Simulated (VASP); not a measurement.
AcAs:

```xyz
2
Lattice="0.0000 3.5258 3.5258 3.5258 0.0000 3.5258 3.5258 3.5258 0.0000" Properties=species:S:1:pos:R:3 pbc="T T T"
Ac    0.0000    0.0000    0.0000
As    1.7629    1.7629    1.7629
```

Base run:

* Program: VASP 6.6.1
* Functional: PBE
* Potentials or basis: VASP PAW PBE potentials, release 64 (Ac, As)
* Cutoff: 500 eV
* k mesh: 6 × 6 × 6
* Occupations: gaussian, width 0.05 eV
* Spin: no spin polarisation

Its results: band gap on the k mesh 1.10 eV (least direct gap 1.49 eV); pressure 0.0 GPa.

The run is repeated on the same cell with these changes: functional from PBE to LDA; potentials or basis from VASP PAW PBE potentials, release 64 (Ac, As) to VASP PAW LDA potentials, release 64 (Ac, As). What comes out?

Band gap on the k mesh 0.92 eV (least direct gap 1.37 eV); pressure -2.3 GPa.

Caveats: spin-orbit coupling is left out, which moves the levels of the heavy elements.

A k mesh can miss the band edges.

Wall-clock times with 2 atoms in the input: LDA single point, 29 s; PBE single point, 43 s. They ran on one MPI rank of AMD EPYC 7R43 (Zen 3). Launch command: `mpirun -np 1 vasp_std > vasp.out`. This isn't a like-for-like benchmark. The hosts were shared with other jobs.
